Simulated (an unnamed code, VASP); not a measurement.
## P: VASP beside the unnamed code

```
P
1.0
     3.11954    0.00000    0.00000
     0.00000   33.11418    0.00000
     0.00000    0.00000    4.86369
P
4
Direct
  0.00000 0.97026 0.59215
  0.00000 0.02974 0.40785
  0.50000 0.02974 0.09215
  0.50000 0.97026 0.90785
```

Change from the starting cell: strain -0.050 along x and y, +0.050 along z, atoms carried along.

Alike in both runs: task single point; functional PBEsol; k mesh 8 × 1 × 6; occupations gaussian, width 0.05 eV; no spin polarisation.

|  | VASP | unnamed code |
| --- | --- | --- |
| version | VASP 6.6.1 | unnamed code |
| potentials or method | VASP PAW PBE potentials, release 64 (P) | scalar-relativistic, plane waves, PAW |
| plane-wave cutoff (eV) | 520 | 420 |
| valence electrons in the cell | 20 | 20 |

VASP gave:

- gap on the k mesh at the Fermi level (eV): 1.05
- least direct gap on the mesh (eV): 1.23
- rms of the force components (eV/Å): 0.569

Task: Which values does the unnamed code return?

Result: gap on the k mesh at the Fermi level (eV): 1.02; least direct gap on the mesh (eV): 1.20; rms of the force components (eV/Å): 0.578.

VASP's potentials were made for PBE, not for PBEsol. Atom by atom the forces differ by 0.013 eV/Å (rms over components).

Run times:

|  | VASP | unnamed code |
| --- | --- | --- |
| wall time | not given | 11 s |
| run on | 1 core | 1 thread |
| processor | Intel Xeon Platinum 8259CL (Skylake/Cascade Lake) | Intel Xeon at 2.7 GHz |
| launch command | `mpirun -np 1 vasp_std > vasp.out` | `dft run input.yaml --threads 1 --pin off --max-ram 2560MiB --backend cpu --events-out ev --progress --plain --runs-dir out` |

Each time is that of a single run on a shared host, so it is rough. A run may also have computed things that aren't shown. The unnamed code was a development build.
